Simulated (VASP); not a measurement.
# CdI (Pm-3m) in VASP: single point with r2SCAN

Aim: the single point of CdI with r2SCAN.

All numbers are computed with VASP 6.6.1; they aren't measurements. Logs are shortened: lines on timing, memory, paths and dates and some standing lists are left out, and cuts for length are marked.

### 1 The cell of the first run

Symmetry: Pm-3m, No. 221, cubic system. The conventional cell has a = 3.861 Å, b = 3.861 Å, c = 3.861 Å, α = 90.00°, β = 90.00°, γ = 90.00°. Within 4.4 Å of I (site symmetry m-3m) lie 8 Cd at 3.34 Å and 6 I at 3.86 Å. Within 4.4 Å of Cd (site symmetry m-3m) lie 8 I at 3.34 Å and 6 Cd at 3.86 Å.

### 2 Single point, r2SCAN

Contents of POSCAR:

```
CdI
1.0
    3.8614160000      0.0000000000      0.0000000000
    0.0000000000      3.8614160000      0.0000000000
    0.0000000000      0.0000000000      3.8614160000
I Cd
1 1
Direct
    0.0000000000      0.0000000000      0.0000000000
    0.5000000000      0.5000000000      0.5000000000
```

Contents of INCAR.step1:

```
SYSTEM = CdI
ALGO = Normal
EDIFF = 1E-5
ENCUT = 550
GGA = PE
GGA_COMPAT = .FALSE.
ISMEAR = 1
LASPH = .TRUE.
LCHARG = .FALSE.
LREAL = .FALSE.
LWAVE = .TRUE.
NBANDS = 16
NELM = 120
PREC = Accurate
SIGMA = 0.0221
```

Contents of INCAR.step2:

```
SYSTEM = CdI
ALGO = Normal
EDIFF = 1E-6
ENCUT = 550
GGA_COMPAT = .FALSE.
ISIF = 2
ISMEAR = 1
ISTART = 1
LASPH = .TRUE.
LCHARG = .FALSE.
LMIXTAU = .TRUE.
LREAL = .FALSE.
LWAVE = .FALSE.
METAGGA = R2SCAN
NBANDS = 16
NELM = 120
PREC = Accurate
SIGMA = 0.0221
```

Contents of KPOINTS:

```
k-points
0
G
  7 7 7
  0 0 0
```

Potentials or basis: VASP PAW PBE potentials, release 64 (I, Cd).

Launch:

```console
cat potpaw_PBE.64/I/POTCAR potpaw_PBE.64/Cd/POTCAR > POTCAR
cp INCAR.step1 INCAR
mpirun -np 1 vasp_std > vasp.out
cp INCAR.step2 INCAR
mpirun -np 1 vasp_std > vasp.out
```

OUTCAR:

```text
SYSTEM = CdI
   EDIFF = 1E-6
   ENCUT = 550
   ISIF = 2
   ISMEAR = 1
   ISTART = 1
   LASPH = .TRUE.
   LREAL = .FALSE.
   METAGGA = R2SCAN
   NELM = 120
   PREC = Accurate

 ion  position               nearest neighbor table
   1  0.000  0.000  0.000-   2 3.34   2 3.34   2 3.34   2 3.34   2 3.34   2 3.34   2 3.34   2 3.34

   2  0.500  0.500  0.500-   1 3.34   1 3.34   1 3.34   1 3.34   1 3.34   1 3.34   1 3.34   1 3.34

  LATTYP: Found a simple cubic cell.
 ALAT       =     3.8614160000

  Lattice vectors:

 A1 = (   3.8614160000,   0.0000000000,   0.0000000000)
 A2 = (   0.0000000000,   3.8614160000,   0.0000000000)
 A3 = (   0.0000000000,   0.0000000000,   3.8614160000)

Analysis of symmetry for initial positions (statically):
=====================================================================
 Subroutine PRICEL returns:
 Original cell was already a primitive cell.

 Routine SETGRP: Setting up the symmetry group for a
 simple cubic supercell.

 Subroutine GETGRP returns: Found 48 space group operations
 (whereof 48 operations were pure point group operations)
 out of a pool of 48 trial point group operations.

The static configuration has the point symmetry O_h .

Analysis of symmetry for dynamics (positions and initial velocities):
=====================================================================
 Subroutine PRICEL returns:
 Original cell was already a primitive cell.

 Routine SETGRP: Setting up the symmetry group for a
 simple cubic supercell.

 Subroutine GETGRP returns: Found 48 space group operations
 (whereof 48 operations were pure point group operations)
 out of a pool of 48 trial point group operations.

The dynamic configuration has the point symmetry O_h .

 Subroutine INISYM returns: Found 48 space group operations
 (whereof 48 operations are pure point group operations),
 and found     1 'primitive' translations

----------------------------------------------------------------------------------------

                                     Primitive cell

  volume of cell :      57.5758

  direct lattice vectors                    reciprocal lattice vectors
     3.861416000  0.000000000  0.000000000     0.258972356  0.000000000  0.000000000
     0.000000000  3.861416000  0.000000000     0.000000000  0.258972356  0.000000000
     0.000000000  0.000000000  3.861416000     0.000000000  0.000000000  0.258972356

  length of vectors
     3.861416000  3.861416000  3.861416000     0.258972356  0.258972356  0.258972356

  position of ions in fractional coordinates (direct lattice)
     0.000000000  0.000000000  0.000000000
     0.500000000  0.500000000  0.500000000

  ion indices of the primitive-cell ions
   primitive index   ion index
                 1           1
                 2           2

----------------------------------------------------------------------------------------

 KPOINTS: k-points

Automatic generation of k-mesh.
 Grid dimensions read from file:
 generate k-points for:    7    7    7

 Generating k-lattice:

  Cartesian coordinates                     Fractional coordinates (reciprocal lattice)
     0.036996051  0.000000000  0.000000000     0.142857143  0.000000000  0.000000000
     0.000000000  0.036996051  0.000000000     0.000000000  0.142857143  0.000000000
     0.000000000  0.000000000  0.036996051     0.000000000  0.000000000  0.142857143

  Length of vectors
     0.036996051  0.036996051  0.036996051

  Shift w.r.t. Gamma in fractional coordinates (k-lattice)
     0.000000000  0.000000000  0.000000000

 Subroutine IBZKPT returns following result:
 ===========================================

 Found     20 irreducible k-points:

 Following reciprocal coordinates:
            Coordinates               Weight
  0.000000  0.000000  0.000000      1.000000
  0.142857  0.000000  0.000000      6.000000
  0.285714  0.000000  0.000000      6.000000
  0.428571  0.000000  0.000000      6.000000
  0.142857  0.142857  0.000000     12.000000
  0.285714  0.142857  0.000000     24.000000
[... 12 lines left out ...]
  0.428571  0.428571  0.285714     24.000000
  0.428571  0.428571  0.428571      8.000000
   k-points           NKPTS =     20   k-points in BZ     NKDIM =     20   number of bands    NBANDS=     16
   number of dos      NEDOS =    301   number of ions     NIONS =      2
   total plane-waves  NPLWV =  27000
   dimension x,y,z NGX =    30 NGY =   30 NGZ =   30
   dimension x,y,z NGXF=    60 NGYF=   60 NGZF=   60
   ions per type =               1   1
   NGX,Y,Z   is equivalent  to a cutoff of  12.92, 12.92, 12.92 a.u.
   NGXF,Y,Z  is equivalent  to a cutoff of  25.83, 25.83, 25.83 a.u.
 SYSTEM =  CdI
   PREC   = accura    normal or accurate (medium, high low for compatibility)
   ISTART =      1    job   : 0-new  1-cont  2-samecut
   ICHARG =      0    charge: 1-file 2-atom 10-const
   ISPIN  =      1    spin polarized calculation?
   LNONCOLLINEAR =      F non collinear calculations
   LSORBIT =      F    spin-orbit coupling
   LASPH  =      T    aspherical Exc in radial PAW
   ENCUT  =  550.0 eV  40.42 Ry    6.36 a.u.   7.38  7.38  7.38*2*pi/ulx,y,z
   NELM   =    120;   NELMIN=  2; NELMDL=  0     # of ELM steps
   EDIFF  = 0.1E-05   stopping-criterion for ELM
   LREAL  =      F    real-space projection
[... 7 lines left out ...]
   TEBEG  =    0.0;   TEEND  =   0.0 temperature during run
   PSTRESS=    0.0 pullay stress
   NELECT =      19.0000    total number of electrons
   NUPDOWN=      -1.0000    fix difference up-down
   EMIN   =  10.00;   EMAX   =-10.00  energy-range for DOS
   EFERMI =   0.00;   METHOD = LEGACY
   ISMEAR =     1;   SIGMA  =   0.02  broadening in eV -4-tet -1-fermi 0-gaus
   EFERMI_NEDOS =   21; number of points for ismear=-14 and -15
   IALGO  =     38    algorithm
   IMIX   =      4    mixing-type and parameters
     AMIX     =   0.40;   BMIX     =  1.00
     AMIX_MAG =   1.60;   BMIX_MAG =  1.00
  volume/ion in A,a.u.               =      28.79       194.27
  Fermi-wavevector in a.u.,A,eV,Ry     =   1.131304  2.137855 17.413409  1.279849
  Thomas-Fermi vector in A             =   2.268003
   LORBIT       =      0    0 simple, 1 ext, 2 COOP (PROOUT), +10 PAW based schemes
   METAGGA = R2SCAN    functional components
   LHFCALC =     F    Hartree Fock is set to
   AEXX    =    0.0000 exact exchange contribution
   IVDW    =     0    specifies the selected vdW correction
   LEPSILON=     F    determine dielectric tensor
   LRPA    =     F    only Hartree local field effects (RPA)
 non-spin polarized calculation
 Methfessel and Paxton  Order N= 1 SIGMA  =   0.02
  energy-cutoff  :      550.00
  volume of cell :       57.58
 maximum number of plane-waves:      1743
 NGX is ok and might be reduce to    30

 number of electron      18.9999991 magnetization

 Free energy of the ion-electron system (eV)
  ---------------------------------------------------
  ext. energy  EPLUGINS =         0.00000000
  ---------------------------------------------------
  free energy    TOTEN  =       -44.85976792 eV

  energy without entropy =      -44.86000820  energy(sigma->0) =      -44.85984801

 E-fermi :   4.2154     XC(G=0): -10.2040

 val. band max:        4.1957159399   @ k =   0.4286   0.2857   0.1429
 cond. band min:       4.3759339467   @ k =   0.1429   0.1429   0.0000
 fundamental gap:      0.1802180068
 Fermi energy:         4.2154276969

 k-point     1 :       0.0000    0.0000    0.0000
  band No.  band energies     occupation
      1     -10.1087      2.00000
      2      -4.5416      2.00000
      3      -4.5416      2.00000
      4      -4.3239      2.00000
      5      -4.3239      2.00000
      6      -4.3239      2.00000
[... 8 lines left out ...]
     15      13.0908      0.00000
     16      16.4031      0.00000

 k-point     2 :       0.1429    0.0000    0.0000
  band No.  band energies     occupation
      1     -10.0134      2.00000
      2      -4.5374      2.00000
      3      -4.5152      2.00000
      4      -4.3492      2.00000
      5      -4.3492      2.00000
      6      -4.3222      2.00000
[... 8 lines left out ...]
     15      12.4144      0.00000
     16      16.4602      0.00000

 k-point     3 :       0.2857    0.0000    0.0000
  band No.  band energies     occupation
      1      -9.7796      2.00000
      2      -4.5280      2.00000
      3      -4.4661      2.00000
      4      -4.4045      2.00000
      5      -4.4045      2.00000
      6      -4.3185      2.00000
[... 8 lines left out ...]
     15      13.5640      0.00000
     16      14.7067      0.00000

 k-point     4 :       0.4286    0.0000    0.0000
  band No.  band energies     occupation
      1      -9.5673      2.00000
      2      -4.5204      2.00000
      3      -4.4473      2.00000
      4      -4.4473      2.00000
      5      -4.4465      2.00000
      6      -4.3156      2.00000
[... 8 lines left out ...]
     15      13.5705      0.00000
     16      16.6882      0.00000

 k-point     5 :       0.1429    0.1429    0.0000
  band No.  band energies     occupation
      1      -9.9223      2.00000
      2      -4.5233      2.00000
      3      -4.4963      2.00000
      4      -4.3685      2.00000
      5      -4.3544      2.00000
      6      -4.3367      2.00000
[... 8 lines left out ...]
     15      13.0559      0.00000
     16      15.1162      0.00000

 k-point     6 :       0.2857    0.1429    0.0000
  band No.  band energies     occupation
      1      -9.7001      2.00000
      2      -4.5110      2.00000
      3      -4.4455      2.00000
      4      -4.4019      2.00000
      5      -4.3985      2.00000
      6      -4.3355      2.00000
[... 8 lines left out ...]
     15      13.8231      0.00000
     16      14.9465      0.00000
[... 191 lines left out ...]
 k-point    17 :       0.2857    0.2857    0.2857
  band No.  band energies     occupation
      1      -9.2448      2.00000
      2      -4.5017      2.00000
      3      -4.5017      2.00000
      4      -4.3533      2.00000
      5      -4.3533      2.00000
      6      -4.3123      2.00000
[... 8 lines left out ...]
     15      14.0201      0.00000
     16      14.3272      0.00000

 k-point    18 :       0.4286    0.2857    0.2857
  band No.  band energies     occupation
      1      -9.0803      2.00000
      2      -4.5634      2.00000
      3      -4.5001      2.00000
      4      -4.3491      2.00000
      5      -4.3338      2.00000
      6      -4.2884      2.00000
[... 8 lines left out ...]
     15      14.3563      0.00000
     16      16.0049      0.00000

 k-point    19 :       0.4286    0.4286    0.2857
  band No.  band energies     occupation
      1      -8.9179      2.00000
      2      -4.5755      2.00000
      3      -4.5557      2.00000
      4      -4.4163      2.00000
      5      -4.3161      2.00000
      6      -4.2445      2.00000
[... 8 lines left out ...]
     15      16.8429      0.00000
     16      16.9789      0.00000

 k-point    20 :       0.4286    0.4286    0.4286
  band No.  band energies     occupation
      1      -8.7353      2.00000
      2      -4.6355      2.00000
      3      -4.6355      2.00000
      4      -4.5631      2.00000
      5      -4.2421      2.00000
      6      -4.2421      2.00000
[... 8 lines left out ...]
     15      17.8572      0.00000
     16      18.0253      0.00000

------------------------ aborting loop because EDIFF is reached ----------------------------------------

  FORCE on cell =-STRESS in cart. coord.  units (eV):
  Direction    XX          YY          ZZ          XY          YZ          ZX
  --------------------------------------------------------------------------------------
  -------------------------------------------------------------------------------------
  Total        0.6265127      0.6265127      0.6265127     -0.0000000      0.0000000      0.0000000
  in kB       17.4341463     17.4341463     17.4341463     -0.0000000      0.0000000      0.0000000
  external PRESSURE =      17.4341463 kB  Pullay stress =       0.0000000 kB

 VOLUME and BASIS-vectors are now :
 -----------------------------------------------------------------------------
  energy-cutoff  :      550.00
  volume of cell :       57.58
      direct lattice vectors                 reciprocal lattice vectors
     3.861416000  0.000000000  0.000000000     0.258972356  0.000000000  0.000000000
     0.000000000  3.861416000  0.000000000     0.000000000  0.258972356  0.000000000
     0.000000000  0.000000000  3.861416000     0.000000000  0.000000000  0.258972356

 POSITION                                       TOTAL-FORCE (eV/Angst)
 -----------------------------------------------------------------------------------
      0.00000      0.00000      0.00000         0.000000      0.000000      0.000000
      1.93071      1.93071      1.93071         0.000000      0.000000      0.000000
 -----------------------------------------------------------------------------------
    total drift:                                0.000000      0.000000      0.000000

  FREE ENERGIE OF THE ION-ELECTRON SYSTEM (eV)
  ---------------------------------------------------
  free  energy   TOTEN  =       -44.8597679212 eV

  energy  without entropy=      -44.8600082023  energy(sigma->0) =      -44.85984801
```

It took 69 s on 1 thread of Intel Xeon 8481C, shared host; peak memory 0.18 GiB.

Results:

* Free energy: -44.8598 eV
* Pressure: 1.7 GPa
* Band gap on the k mesh: zero (an odd number of electrons rules out a gap without spin polarisation)

Levels at points of the mesh, in eV from the Fermi level:
| k point | band 7 | band 8 | band 9 | band 10 | band 11 | band 12 |
| --- | --- | --- | --- | --- | --- | --- |
| (0.00, 0.00, 0.00) | -2.43 | -2.43 | -2.43 | -1.82 | 5.13 | 5.13 |

Caveat: the PAW data sets were made with another functional, which shifts forces and pressure a little; spin-orbit coupling is left out, which moves the levels of the heavy elements; an odd number of electrons without spin polarisation forces a metal; a magnetic or distorted state may lie lower.

The gap in the log of VASP goes by the Fermi energy; the results here count the filled bands.